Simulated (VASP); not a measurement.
# Cr (Im-3m) in VASP: notebook, part 2 of 2

VASP 6.6.1. The steps go on from the part before.

**4. Relaxation of cell and atoms, PBEsol, target pressure 25 GPa, at which the enthalpy is minimised**

This run uses another cell than the first one, of 10.32 Å³/atom.

File INCAR:

```
SYSTEM = Cr
PREC = Accurate
ENCUT = 600
EDIFF = 1E-6
ISMEAR = 0
SIGMA = 0.1
LREAL = .FALSE.
LASPH = .TRUE.
NELM = 60
ALGO = Fast
ISIF = 3
LWAVE = .FALSE.
LCHARG = .FALSE.
GGA = PS
IBRION = 2
NSW = 70
EDIFFG = -0.008
PSTRESS = 250.0
```

File KPOINTS:

```
regular mesh
0
G
  20 20 20
  0 0 0
```

File POSCAR:

```
Cr
1.0
   -1.3713583084      1.3713583084      1.3713583084
    1.3713583084     -1.3713583084      1.3713583084
    1.3713583084      1.3713583084     -1.3713583084
Cr
1
Direct
    0.0000000000      0.0000000000      0.0000000000
```

Potentials or basis: VASP PAW PBE potentials, release 64 (Cr_pv).

Run with:

```bash
$ cat potpaw_PBE.64/Cr_pv/POTCAR > POTCAR
$ mpirun -np 1 vasp_std > vasp.out
```

OUTCAR:

```text
SYSTEM = Cr
   PREC = Accurate
   ENCUT = 600
   EDIFF = 1E-6
   ISMEAR = 0
   LREAL = .FALSE.
   LASPH = .TRUE.
   NELM = 60
   ISIF = 3
   GGA = PS
   IBRION = 2
   NSW = 70
   EDIFFG = -0.008
   PSTRESS = 250.0

 ion  position               nearest neighbor table
   1  0.000  0.000  0.000-

  LATTYP: Found a body centered cubic cell.
 ALAT       =     2.7427166168

  Lattice vectors:

 A1 = (  -1.3713583084,   1.3713583084,   1.3713583084)
 A2 = (   1.3713583084,  -1.3713583084,   1.3713583084)
[... 498 lines left out ...]

  FORCE on cell =-STRESS in cart. coord.  units (eV):
  Direction    XX          YY          ZZ          XY          YZ          ZX
  --------------------------------------------------------------------------------------
  -------------------------------------------------------------------------------------
  Total        1.6137649      1.6137649      1.6137649      0.0000000      0.0000000      0.0000000
  in kB      250.6328687    250.6328687    250.6328687      0.0000000      0.0000000      0.0000000
  external PRESSURE =       0.6328687 kB  Pullay stress =     250.0000000 kB

 VOLUME and BASIS-vectors are now :
 -----------------------------------------------------------------------------
  energy-cutoff  :      600.00
  volume of cell :       10.32
      direct lattice vectors                 reciprocal lattice vectors
    -1.371358308  1.371358308  1.371358308     0.000000000  0.364602013  0.364602013
     1.371358308 -1.371358308  1.371358308     0.364602013  0.000000000  0.364602013
     1.371358308  1.371358308 -1.371358308     0.364602013  0.364602013  0.000000000

 POSITION                                       TOTAL-FORCE (eV/Angst)
 -----------------------------------------------------------------------------------
      0.00000      0.00000      0.00000        -0.000000      0.000000     -0.000000
 -----------------------------------------------------------------------------------
    total drift:                                0.000000     -0.000000      0.000000

  FREE ENERGIE OF THE ION-ELECTRON SYSTEM (eV)
  ---------------------------------------------------
  free  energy   TOTEN  =       -10.1860638849 eV

  energy  without entropy=      -10.1828657610  energy(sigma->0) =      -10.18446482

  enthalpy is  TOTEN    =        -8.5763738935 eV   P V=        1.6096899914

 reached required accuracy - stopping structural energy minimisation
```

OSZICAR:

```text
N       E                     dE             d eps       ncg     rms          rms(c)
DAV:   1     0.796428888421E+02    0.79643E+02   -0.80044E+03  5120   0.163E+03
DAV:   2    -0.105269777928E+02   -0.90170E+02   -0.87546E+02  5170   0.344E+02
DAV:   3    -0.118677161019E+02   -0.13407E+01   -0.13186E+01  5582   0.506E+01
DAV:   4    -0.118763670939E+02   -0.86510E-02   -0.86447E-02  5812   0.413E+00
DAV:   5    -0.118764547859E+02   -0.87692E-04   -0.87692E-04  5584   0.394E-01    0.159E+01
RMM:   6    -0.102056060259E+02    0.16708E+01   -0.63346E+00  5122   0.351E+01    0.176E+00
RMM:   7    -0.101979902275E+02    0.76158E-02   -0.31400E-01  5120   0.561E+00    0.940E-01
RMM:   8    -0.101869609222E+02    0.11029E-01   -0.12298E-02  5145   0.192E+00    0.290E-01
RMM:   9    -0.101860408019E+02    0.92012E-03   -0.22583E-03  5133   0.736E-01    0.205E-02
RMM:  10    -0.101860625628E+02   -0.21761E-04   -0.27426E-04  5395   0.301E-01    0.153E-02
RMM:  11    -0.101860651916E+02   -0.26288E-05   -0.43269E-05  4996   0.109E-01    0.739E-03
RMM:  12    -0.101860637265E+02    0.14651E-05   -0.10909E-05  4768   0.558E-02    0.625E-03
RMM:  13    -0.101860638849E+02   -0.15842E-06   -0.20428E-06  3096   0.242E-02
   1 F= -.85763739E+01 E0= -.85747748E+01  d E =-.857637E+01
```

It took 46 s on 1 thread of Intel Xeon 8259CL, shared host; peak memory 0.16 GiB.

Results:

- Free energy: -10.1861 eV
- Pressure after relaxing: 25.1 GPa
- Band gap on the k mesh: zero (bands 6 and 7 overlap by 3.96 eV)

Final structure:
```xyz
1
Lattice="-1.3714 1.3714 1.3714 1.3714 -1.3714 1.3714 1.3714 1.3714 -1.3714" Properties=species:S:1:pos:R:3 pbc="T T T"
Cr    0.0000    0.0000    0.0000
```

Caveat: the relaxation stopped at its first step, so nothing moved; the cell is relaxed towards a set pressure, so the run minimises the enthalpy, not the energy; the PAW data sets were made with another functional, which shifts forces and pressure a little; the run has no spin polarisation.

**5. Relaxation of cell and atoms, PBEsol, target pressure 12 GPa, at which the enthalpy is minimised**

This run uses another cell than the first one, of 10.71 Å³/atom.

File INCAR:

```
PREC = Accurate
ENCUT = 600
EDIFF = 1E-7
ISMEAR = 0
SIGMA = 0.1
LREAL = False
LASPH = True
NELM = 60
ALGO = Fast
ISIF = 3
LWAVE = False
LCHARG = False
GGA = PS
IBRION = 2
NSW = 70
EDIFFG = -0.008
PSTRESS = 120.0
```

File KPOINTS:

```
Automatic mesh
0
Gamma
  20 20 20
```

File POSCAR:

```
Cr
1.0
   -1.3886073352      1.3886073352      1.3886073352
    1.3886073352     -1.3886073352      1.3886073352
    1.3886073352      1.3886073352     -1.3886073352
Cr
1
Direct
    0.0000000000      0.0000000000      0.0000000000
```

Potentials or basis: VASP PAW PBE potentials, release 64 (Cr_pv).

Run with:

```bash
$ cat potpaw_PBE.64/Cr_pv/POTCAR > POTCAR
$ mpirun -np 1 vasp_std > vasp.out
```

OUTCAR:

```text
PREC = Accurate
   ENCUT = 600
   EDIFF = 1E-7
   ISMEAR = 0
   LREAL = False
   LASPH = True
   NELM = 60
   ISIF = 3
   GGA = PS
   IBRION = 2
   NSW = 70
   EDIFFG = -0.008
   PSTRESS = 120.0

 ion  position               nearest neighbor table
   1  0.000  0.000  0.000-

  LATTYP: Found a body centered cubic cell.
 ALAT       =     2.7772146704

  Lattice vectors:

 A1 = (  -1.3886073352,   1.3886073352,   1.3886073352)
 A2 = (   1.3886073352,  -1.3886073352,   1.3886073352)
 A3 = (   1.3886073352,   1.3886073352,  -1.3886073352)

Analysis of symmetry for initial positions (statically):
=====================================================================
 Subroutine PRICEL returns:
 Original cell was already a primitive cell.

 Routine SETGRP: Setting up the symmetry group for a
 body centered cubic supercell.

 Subroutine GETGRP returns: Found 48 space group operations
 (whereof 48 operations were pure point group operations)
 out of a pool of 48 trial point group operations.

The static configuration has the point symmetry O_h .

Analysis of symmetry for dynamics (positions and initial velocities):
=====================================================================
 Subroutine PRICEL returns:
 Original cell was already a primitive cell.
[... 166 lines left out ...]
  external PRESSURE =      -4.5540592 kB  Pullay stress =     120.0000000 kB
[... 61 lines left out ...]
--------------------------------------- Ionic step        3  -------------------------------------------

 number of electron      12.0000004 magnetization

 Free energy of the ion-electron system (eV)
  ---------------------------------------------------
  ext. energy  EPLUGINS =         0.00000000
  ---------------------------------------------------
  free energy    TOTEN  =       -10.22988312 eV

  energy without entropy =      -10.22673468  energy(sigma->0) =      -10.22830890

 E-fermi :  11.9753     XC(G=0): -14.2914

 val. band max:       11.9699879191   @ k =   0.1000   0.0500   0.0500
 cond. band min:      12.0005554007   @ k =   0.1500   0.0500   0.0000
 fundamental gap:      0.0305674816
 Fermi energy:        11.9753396779

 k-point     1 :       0.0000    0.0000    0.0000
  band No.  band energies     occupation
      1     -30.5119      2.00000
      2     -30.5119      2.00000
      3     -30.5119      2.00000
      4       3.8061      2.00000
      5      10.9411      2.00000
      6      10.9411      2.00000
      7      10.9411      2.00000
      8      13.1825      0.00000
      9      13.1825      0.00000
     10      19.0927      0.00000
[... 287 lines left out ...]
 k-point    24 :       0.2500    0.1000    0.0000
  band No.  band energies     occupation
      1     -31.3098      2.00000
      2     -30.7660      2.00000
      3     -30.5578      2.00000
      4       7.0851      2.00000
      5       9.7648      2.00000
      6      10.3971      2.00000
      7      12.7777      0.00000
      8      13.5130      0.00000
      9      13.9305      0.00000
     10      19.0924      0.00000

 [... further k-points ...]

------------------------ aborting loop because EDIFF is reached ----------------------------------------

  FORCE on cell =-STRESS in cart. coord.  units (eV):
  Direction    XX          YY          ZZ          XY          YZ          ZX
  --------------------------------------------------------------------------------------
  -------------------------------------------------------------------------------------
  Total        0.8039671      0.8039671      0.8039671      0.0000000      0.0000000     -0.0000000
  in kB      120.4217997    120.4217997    120.4217997      0.0000000      0.0000000     -0.0000000
  external PRESSURE =       0.4217997 kB  Pullay stress =     120.0000000 kB
[... 20 lines left out ...]
  energy  without entropy=      -10.2267346833  energy(sigma->0) =      -10.22830890

  enthalpy is  TOTEN    =        -9.4287320821 eV   P V=        0.8011510411

 reached required accuracy - stopping structural energy minimisation
```

OSZICAR:

```text
N       E                     dE             d eps       ncg     rms          rms(c)
DAV:   1     0.791815542269E+02    0.79182E+02   -0.79744E+03  5128   0.161E+03
DAV:   2    -0.106691719222E+02   -0.89851E+02   -0.87392E+02  5164   0.344E+02
[... 25 lines left out ...]
DAV:   1    -0.102316837797E+02   -0.44115E-02   -0.36221E-02  5154   0.350E+00    0.384E-01
RMM:   2    -0.102299066479E+02    0.17771E-02   -0.74902E-03  5120   0.116E+00    0.689E-02
RMM:   3    -0.102298957672E+02    0.10881E-04   -0.27905E-04  5130   0.193E-01    0.335E-02
RMM:   4    -0.102298822174E+02    0.13550E-04   -0.26358E-05  5125   0.695E-02    0.650E-03
RMM:   5    -0.102298828023E+02   -0.58488E-06   -0.33987E-06  5127   0.330E-02    0.225E-03
RMM:   6    -0.102298830545E+02   -0.25220E-06   -0.61865E-07  4533   0.142E-02    0.875E-04
RMM:   7    -0.102298831232E+02   -0.68696E-07   -0.22828E-07  3275   0.940E-03
   3 F= -.94287321E+01 E0= -.94271579E+01  d E =-.198722E-04
```

CONTCAR:

```text
Cr
   1.00000000000000
    -1.3880163508170553    1.3880163508170553    1.3880163508170553
     1.3880163508170553   -1.3880163508170553    1.3880163508170553
     1.3880163508170553    1.3880163508170553   -1.3880163508170553
  Cr
     1
Direct
     0.0000000000000000    0.0000000000000000    0.0000000000000000

  0.00000000E+00  0.00000000E+00  0.00000000E+00
```

Run time: 1.7 min. Hardware: 1 thread of Intel Xeon 8259CL, shared host; peak memory 0.16 GiB.

What came out:

```
Free energy                                                : -10.2299 eV
Relaxed volume                                             : 10.70 Å³/atom
Relaxed cell                                               : a = 2.404 Å, b = 2.404 Å, c = 2.404 Å, α = 109.47°, β = 109.47°, γ = 109.47°
Space group after relaxing (to 0.1 Å)                      : Im-3m (No. 229)
Energy change on relaxing (the run minimises the enthalpy) : +1.0 meV/atom
Ionic steps                                                : 3
Pressure after relaxing                                    : 12.0 GPa
Band gap on the k mesh                                     : zero (bands 6 and 7 overlap by 3.76 eV)
```

The path:
| step | energy change (eV) | largest force (eV/Å) | pressure (GPa) | volume (Å³) |
| --- | --- | --- | --- | --- |
| 1 | 0.0000 | 0.0000 | 11.54 | 10.71 |
| 2 | 0.0036 | 0.0000 | 12.97 | 10.66 |
| 3 | 0.0010 | 0.0000 | 12.04 | 10.70 |

Final structure:
```
Cr
1.0
    -1.38802    1.38802    1.38802
     1.38802   -1.38802    1.38802
     1.38802    1.38802   -1.38802
Cr
1
Direct
  0.00000 0.00000 0.00000
```

Caveat: the cell is relaxed towards a set pressure, so the run minimises the enthalpy, not the energy; the PAW data sets were made with another functional, which shifts forces and pressure a little; the run has no spin polarisation. Spin polarisation is off, so any magnetic state and its effect on volume and gap are missing.

**6. The runs side by side**

```csv
task,cell,k mesh,cutoff (eV),gap on the mesh (eV),pressure (GPa)
single point,"a = 2.274 Å, angles 109.5°, 1 atom",22 × 22 × 22,520,none,90.2
single point,"a = 2.331 Å, angles 109.5°, 1 atom",22 × 22 × 22,520,none,49.6
relaxation of cell and atoms,"relaxed to 25 GPa from a = 2.375 Å, angles 109.5°, 1 atom",20 × 20 × 20,600,none,25.1
relaxation of cell and atoms,"relaxed to 12 GPa from a = 2.405 Å, angles 109.5°, 1 atom",20 × 20 × 20,600,none,12.0
```

Alike in all rows: level PBEsol; potentials or basis VASP PAW PBE potentials, release 64 (Cr_pv); no spin polarisation; smearing gaussian 0.1 eV.

Caveats: the PAW data sets were made with another functional, which shifts forces and pressure a little; the run has no spin polarisation; the cell stands under pressure (at least some runs); an empty level that is flat over the whole mesh can mark a ghost state of the potentials, or a narrow d or f band (at least some runs); the cell is relaxed towards a set pressure, so the run minimises the enthalpy, not the energy (at least some runs); the relaxation stopped at its first step, so nothing moved (at least some runs).

Absolute energies hang on the potentials; compare differences alone.
